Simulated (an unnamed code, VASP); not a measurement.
**Two plane-wave programs on ScS6**

```
CELL_PARAMETERS angstrom
0.00000 5.13060 5.13060
5.13060 0.00000 5.13060
5.13060 5.13060 0.00000
ATOMIC_POSITIONS crystal
Sc 0.00000 0.00000 0.00000
S 0.75000 0.25000 0.25000
S 0.25000 0.75000 0.75000
S 0.25000 0.75000 0.25000
S 0.75000 0.25000 0.75000
S 0.25000 0.25000 0.75000
S 0.75000 0.75000 0.25000
```

Change from the starting cell: ordered vacancies on the cation sites of rhenium trioxide (Fm-3m, No. 225).

Alike in both runs: task single point; functional PBE; k mesh 4 × 4 × 4; occupations gaussian, width 0.1 eV; no spin polarisation.

```csv
,VASP,unnamed code
version,VASP 6.6.1,unnamed code
potentials or method,"VASP PAW PBE potentials, release 64 (Sc_sv, S)","scalar-relativistic, plane waves, PAW"
plane-wave cutoff (eV),520,420
valence electrons in the cell,47,47
```

|  | VASP | unnamed code | unnamed code less VASP |
| --- | --- | --- | --- |
| gap on the k mesh at the Fermi level (eV) | none | none | - |
| pressure (GPa) | -5.0 | -5.1 | -0.01 |

A gap of «none» marks a metal or a gap that the smearing closes.

Time and hardware:

|  | VASP | unnamed code |
| --- | --- | --- |
| wall time | not given | 4 s |
| run on | 1 core | 1 thread |
| processor | Intel Xeon 6975P-C (Granite Rapids) | Arm Neoverse V1 |
| launch command | `mpirun -np 1 vasp_std > vasp.out` | `dft run input.yaml --threads 1 --pin off --max-ram 2048MiB --backend cpu --events-out ev --progress --plain --runs-dir out` |

Each run was timed once on a host shared with other jobs, which can slow it. A time includes anything else that the run computed. The unnamed code was a development build. These times show the scale of the cost.
